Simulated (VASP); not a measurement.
# In (I4/mmm) in VASP: single point with r2SCAN

Aim: the single point of In with r2SCAN.

All numbers are computed with VASP 6.6.1; they aren't measurements. Logs are shortened: lines on timing, memory, paths and dates and some standing lists are left out, and cuts for length are marked.

## 1. The cell of the first run

It takes space group I4/mmm (No. 139, tetragonal). The conventional cell has a = 3.215 Å, b = 3.215 Å, c = 5.090 Å, α = 90.00°, β = 90.00°, γ = 90.00°. Within 4.2 Å of In (site symmetry 4/mmm) lie 12 In at 3.21 to 3.41 Å.

## 2. Single point, r2SCAN

Contents of POSCAR:

```
In
1.0
   -1.6072646171      1.6072646171      2.5451061548
    1.6072646171     -1.6072646171      2.5451061548
    1.6072646171      1.6072646171     -2.5451061548
In
1
Direct
    0.0000000000      0.0000000000      0.0000000000
```

Contents of INCAR.step1:

```
SYSTEM = In
PREC = Accurate
ENCUT = 550
ISMEAR = -1
SIGMA = 0.1
LREAL = .FALSE.
LASPH = .TRUE.
NELM = 120
NBANDS = 12
GGA = PE
ALGO = Normal
EDIFF = 1E-5
LWAVE = .TRUE.
LCHARG = .FALSE.
GGA_COMPAT = .FALSE.
```

Contents of INCAR.step2:

```
SYSTEM = In
PREC = Accurate
ENCUT = 550
EDIFF = 1E-6
ISMEAR = -1
SIGMA = 0.1
LREAL = .FALSE.
LASPH = .TRUE.
NELM = 120
ALGO = Normal
ISIF = 2
LWAVE = .FALSE.
LCHARG = .FALSE.
METAGGA = R2SCAN
LMIXTAU = .TRUE.
NBANDS = 12
ISTART = 1
GGA_COMPAT = .FALSE.
```

Contents of KPOINTS:

```
regular mesh
0
G
  16 16 16
  0 0 0
```

Potentials or basis: VASP PAW PBE potentials, release 64 (In_d).

On the command line:

```console
> cat potpaw_PBE.64/In_d/POTCAR > POTCAR
> cp INCAR.step1 INCAR
> mpirun -np 1 vasp_std > vasp.out
> cp INCAR.step2 INCAR
> mpirun -np 1 vasp_std > vasp.out
```

OUTCAR:

```text
SYSTEM = In
   PREC = Accurate
   ENCUT = 550
   EDIFF = 1E-6
   ISMEAR = -1
   LREAL = .FALSE.
   LASPH = .TRUE.
   NELM = 120
   ISIF = 2
   METAGGA = R2SCAN
   ISTART = 1

 ion  position               nearest neighbor table
   1  0.000  0.000  0.000-

  LATTYP: Found a body centered tetragonal cell.
 ALAT       =     3.2145292342
 C/A-ratio  =     1.5835016386

  Lattice vectors:

 A1 = (  -1.6072646171,   1.6072646171,   2.5451061548)
 A2 = (   1.6072646171,  -1.6072646171,   2.5451061548)
 A3 = (   1.6072646171,   1.6072646171,  -2.5451061548)

Analysis of symmetry for initial positions (statically):
=====================================================================
 Subroutine PRICEL returns:
 Original cell was already a primitive cell.

 Routine SETGRP: Setting up the symmetry group for a
 body centered tetragonal supercell.

 Subroutine GETGRP returns: Found 16 space group operations
 (whereof 16 operations were pure point group operations)
 out of a pool of 16 trial point group operations.

The static configuration has the point symmetry D_4h.

Analysis of symmetry for dynamics (positions and initial velocities):
=====================================================================
 Subroutine PRICEL returns:
 Original cell was already a primitive cell.

 Routine SETGRP: Setting up the symmetry group for a
 body centered tetragonal supercell.

 Subroutine GETGRP returns: Found 16 space group operations
 (whereof 16 operations were pure point group operations)
 out of a pool of 16 trial point group operations.

The dynamic configuration has the point symmetry D_4h.

 Subroutine INISYM returns: Found 16 space group operations
 (whereof 16 operations are pure point group operations),
 and found     1 'primitive' translations

----------------------------------------------------------------------------------------

                                     Primitive cell

  volume of cell :      26.2991

  direct lattice vectors                    reciprocal lattice vectors
    -1.607264617  1.607264617  2.545106155     0.000000000  0.311087543  0.196455460
     1.607264617 -1.607264617  2.545106155     0.311087543  0.000000000  0.196455460
     1.607264617  1.607264617 -2.545106155     0.311087543  0.311087543  0.000000000

  length of vectors
     3.412354676  3.412354676  3.412354676     0.367926904  0.367926904  0.439944222

  position of ions in fractional coordinates (direct lattice)
     0.000000000  0.000000000  0.000000000

  ion indices of the primitive-cell ions
   primitive index   ion index
                 1           1

----------------------------------------------------------------------------------------

 KPOINTS: regular mesh

Automatic generation of k-mesh.
 Grid dimensions read from file:
 generate k-points for:   16   16   16

 Generating k-lattice:

  Cartesian coordinates                     Fractional coordinates (reciprocal lattice)
     0.000000000  0.019442971  0.012278466     0.062500000  0.000000000  0.000000000
     0.019442971  0.000000000  0.012278466     0.000000000  0.062500000  0.000000000
     0.019442971  0.019442971  0.000000000     0.000000000  0.000000000  0.062500000

  Length of vectors
     0.022995432  0.022995432  0.027496514

  Shift w.r.t. Gamma in fractional coordinates (k-lattice)
     0.000000000  0.000000000  0.000000000

 Subroutine IBZKPT returns following result:
 ===========================================

 Found    349 irreducible k-points:

 Following reciprocal coordinates:
            Coordinates               Weight
  0.000000  0.000000  0.000000      1.000000
  0.062500  0.000000  0.000000      8.000000
  0.125000  0.000000  0.000000      8.000000
  0.187500 -0.000000  0.000000      8.000000
  0.250000  0.000000  0.000000      8.000000
  0.312500  0.000000  0.000000      8.000000
[... 16 lines left out ...]
 -0.125000  0.062500  0.000000     16.000000
 -0.062500  0.062500  0.000000      4.000000
 [... further k-points ...]
   k-points           NKPTS =    349   k-points in BZ     NKDIM =    349   number of bands    NBANDS=     12
   number of dos      NEDOS =    301   number of ions     NIONS =      1
   total plane-waves  NPLWV =  21952
   dimension x,y,z NGX =    28 NGY =   28 NGZ =   28
   dimension x,y,z NGXF=    56 NGYF=   56 NGZF=   56
   ions per type =               1
   NGX,Y,Z   is equivalent  to a cutoff of  13.64, 13.64, 13.64 a.u.
   NGXF,Y,Z  is equivalent  to a cutoff of  27.28, 27.28, 27.28 a.u.
 SYSTEM =  In
   PREC   = accura    normal or accurate (medium, high low for compatibility)
   ISTART =      1    job   : 0-new  1-cont  2-samecut
   ICHARG =      0    charge: 1-file 2-atom 10-const
   ISPIN  =      1    spin polarized calculation?
   LNONCOLLINEAR =      F non collinear calculations
   LSORBIT =      F    spin-orbit coupling
   LASPH  =      T    aspherical Exc in radial PAW
   ENCUT  =  550.0 eV  40.42 Ry    6.36 a.u.   6.53  6.53  6.53*2*pi/ulx,y,z
   NELM   =    120;   NELMIN=  2; NELMDL=  0     # of ELM steps
   EDIFF  = 0.1E-05   stopping-criterion for ELM
   LREAL  =      F    real-space projection
   EDIFFG = 0.1E-04   stopping-criterion for IOM
   NSW    =      0    number of steps for IOM
   IBRION =     -1    ionic relax: 0-MD 1-quasi-New 2-CG
   NFREE  =      0    steps in history (QN), initial steepest desc. (CG)
   ISIF   =      2    stress and relaxation
   ISYM   =      2    0-nonsym 1-usesym 2-fastsym
   POTIM  = 0.5000    time-step for ionic-motion
   TEBEG  =    0.0;   TEEND  =   0.0 temperature during run
   PSTRESS=    0.0 pullay stress
   NELECT =      13.0000    total number of electrons
   NUPDOWN=      -1.0000    fix difference up-down
   EMIN   =  10.00;   EMAX   =-10.00  energy-range for DOS
   EFERMI =   0.00;   METHOD = LEGACY
   ISMEAR =    -1;   SIGMA  =   0.10  broadening in eV -4-tet -1-fermi 0-gaus
   EFERMI_NEDOS =   21; number of points for ismear=-14 and -15
   IALGO  =     38    algorithm
   IMIX   =      4    mixing-type and parameters
     AMIX     =   0.40;   BMIX     =  1.00
     AMIX_MAG =   1.60;   BMIX_MAG =  1.00
  volume/ion in A,a.u.               =      26.30       177.47
  Fermi-wavevector in a.u.,A,eV,Ry     =   1.294422  2.446102 22.796930  1.675527
  Thomas-Fermi vector in A             =   2.426005
   LORBIT       =      0    0 simple, 1 ext, 2 COOP (PROOUT), +10 PAW based schemes
   METAGGA = R2SCAN    functional components
   LHFCALC =     F    Hartree Fock is set to
   AEXX    =    0.0000 exact exchange contribution
   IVDW    =     0    specifies the selected vdW correction
   LEPSILON=     F    determine dielectric tensor
   LRPA    =     F    only Hartree local field effects (RPA)
 non-spin polarized calculation
  energy-cutoff  :      550.00
  volume of cell :       26.30
 maximum number of plane-waves:       789
 NGX is ok and might be reduce to    28

 number of electron      13.0000003 magnetization

 Free energy of the ion-electron system (eV)
  ---------------------------------------------------
  ext. energy  EPLUGINS =         0.00000000
  ---------------------------------------------------
  free energy    TOTEN  =       -22.58194839 eV

  energy without entropy =      -22.56984176  energy(sigma->0) =      -22.57589508

 E-fermi :   7.4211     XC(G=0): -11.0456

 val. band max:        7.4174971602   @ k =  -0.3750   0.0625  -0.0000
 cond. band min:       7.4461067190   @ k =   0.2500   0.2500   0.1875
 fundamental gap:      0.0286095587
 Fermi energy:         7.4211301471

 k-point     1 :       0.0000    0.0000    0.0000
  band No.  band energies     occupation
      1      -7.9205      2.00000
      2      -7.7440      2.00000
      3      -7.7440      2.00000
      4      -7.7206      2.00000
      5      -7.5438      2.00000
      6      -2.5731      2.00000
      7      18.5322      0.00000
      8      18.5322      0.00000
      9      18.7919      0.00000
     10      19.6899      0.00000
     11      21.8553      0.00000
     12      22.2146      0.00000

 k-point     2 :       0.0625    0.0000    0.0000
  band No.  band energies     occupation
      1      -7.9124      2.00000
      2      -7.7462      2.00000
      3      -7.7380      2.00000
      4      -7.7178      2.00000
      5      -7.5474      2.00000
      6      -2.4830      2.00000
      7      17.4099      0.00000
      8      18.4187      0.00000
      9      18.4378      0.00000
     10      19.5084      0.00000
     11      21.9449      0.00000
     12      22.3688      0.00000

 k-point     3 :       0.1250    0.0000    0.0000
  band No.  band energies     occupation
      1      -7.8931      2.00000
      2      -7.7570      2.00000
      3      -7.7219      2.00000
      4      -7.7023      2.00000
      5      -7.5563      2.00000
      6      -2.2109      2.00000
      7      15.2306      0.00000
      8      17.7300      0.00000
      9      18.2179      0.00000
     10      19.4597      0.00000
     11      21.1674      0.00000
     12      23.0753      0.00000

 k-point     4 :       0.1875   -0.0000    0.0000
  band No.  band energies     occupation
      1      -7.8743      2.00000
      2      -7.7770      2.00000
      3      -7.7030      2.00000
      4      -7.6666      2.00000
      5      -7.5642      2.00000
      6      -1.7529      2.00000
      7      12.9665      0.00000
      8      16.9662      0.00000
      9      17.9763      0.00000
     10      19.4443      0.00000
     11      20.4310      0.00000
     12      23.9791      0.00000

 k-point     5 :       0.2500    0.0000    0.0000
  band No.  band energies     occupation
      1      -7.8649      2.00000
      2      -7.8028      2.00000
      3      -7.6933      2.00000
      4      -7.6116      2.00000
      5      -7.5606      2.00000
      6      -1.1051      2.00000
      7      10.7809      0.00000
      8      16.2478      0.00000
      9      17.7762      0.00000
     10      19.4037      0.00000
     11      19.8654      0.00000
     12      23.7664      0.00000
[... 228 lines left out ...]
      1      -7.8426      2.00000
      2      -7.8002      2.00000
      3      -7.6956      2.00000
      4      -7.6285      2.00000
      5      -7.5730      2.00000
      6      -1.2258      2.00000
      7      11.4614      0.00000
      8      15.7304      0.00000
      9      17.4503      0.00000
     10      19.9455      0.00000
     11      20.9445      0.00000
     12      22.1352      0.00000

 k-point    22 :      -0.1875    0.0625   -0.0000
  band No.  band energies     occupation
      1      -7.8531      2.00000
      2      -7.7792      2.00000
      3      -7.7097      2.00000
      4      -7.6721      2.00000
      5      -7.5756      2.00000
      6      -1.8197      2.00000
      7      13.6680      0.00000
      8      16.3887      0.00000
      9      17.6867      0.00000
     10      19.7270      0.00000
     11      21.5909      0.00000
     12      22.6248      0.00000

 k-point    23 :      -0.1250    0.0625    0.0000
  band No.  band energies     occupation
      1      -7.8761      2.00000
      2      -7.7646      2.00000
      3      -7.7251      2.00000
      4      -7.7013      2.00000
      5      -7.5642      2.00000
      6      -2.2246      2.00000
      7      15.9102      0.00000
      8      17.1261      0.00000
      9      17.9672      0.00000
     10      19.1647      0.00000
     11      22.2498      0.00000
     12      22.9329      0.00000

 k-point    24 :      -0.0625    0.0625    0.0000
  band No.  band energies     occupation
      1      -7.9005      2.00000
      2      -7.7542      2.00000
      3      -7.7354      2.00000
      4      -7.7139      2.00000
      5      -7.5529      2.00000
      6      -2.4446      2.00000
      7      17.6519      0.00000
      8      17.9794      0.00000
      9      18.0726      0.00000
     10      19.0365      0.00000
     11      22.5118      0.00000
     12      22.8638      0.00000

 [... further k-points ...]
[... 5 lines left out ...]
  --------------------------------------------------------------------------------------
  -------------------------------------------------------------------------------------
  Total        0.0035071      0.0035071      0.0022333      0.0000000     -0.0000000      0.0000000
  in kB        0.2136590      0.2136590      0.1360569      0.0000000     -0.0000000      0.0000000
  external PRESSURE =       0.1877916 kB  Pullay stress =       0.0000000 kB

 VOLUME and BASIS-vectors are now :
 -----------------------------------------------------------------------------
  energy-cutoff  :      550.00
  volume of cell :       26.30
      direct lattice vectors                 reciprocal lattice vectors
    -1.607264617  1.607264617  2.545106155     0.000000000  0.311087543  0.196455460
     1.607264617 -1.607264617  2.545106155     0.311087543  0.000000000  0.196455460
     1.607264617  1.607264617 -2.545106155     0.311087543  0.311087543  0.000000000

 POSITION                                       TOTAL-FORCE (eV/Angst)
 -----------------------------------------------------------------------------------
      0.00000      0.00000      0.00000         0.000000      0.000000     -0.000000
 -----------------------------------------------------------------------------------
    total drift:                               -0.000000     -0.000000     -0.000000

  FREE ENERGIE OF THE ION-ELECTRON SYSTEM (eV)
  ---------------------------------------------------
  free  energy   TOTEN  =       -22.5819483934 eV

  energy  without entropy=      -22.5698417614  energy(sigma->0) =      -22.57589508
```

Wall time 7 min (1 thread of Intel Xeon 8481C, shared host); peak memory 0.25 GiB.

Results:

| Quantity | Value |
| --- | --- |
| Free energy | -22.5819 eV |
| Pressure | 0.0 GPa |
| Band gap on the k mesh | zero (an odd number of electrons rules out a gap without spin polarisation) |

Caveat: the PAW data sets were made with another functional, which shifts forces and pressure a little; spin-orbit coupling is left out, which moves the levels of the heavy elements.

The gap in the log of VASP goes by the Fermi energy; the results here count the filled bands.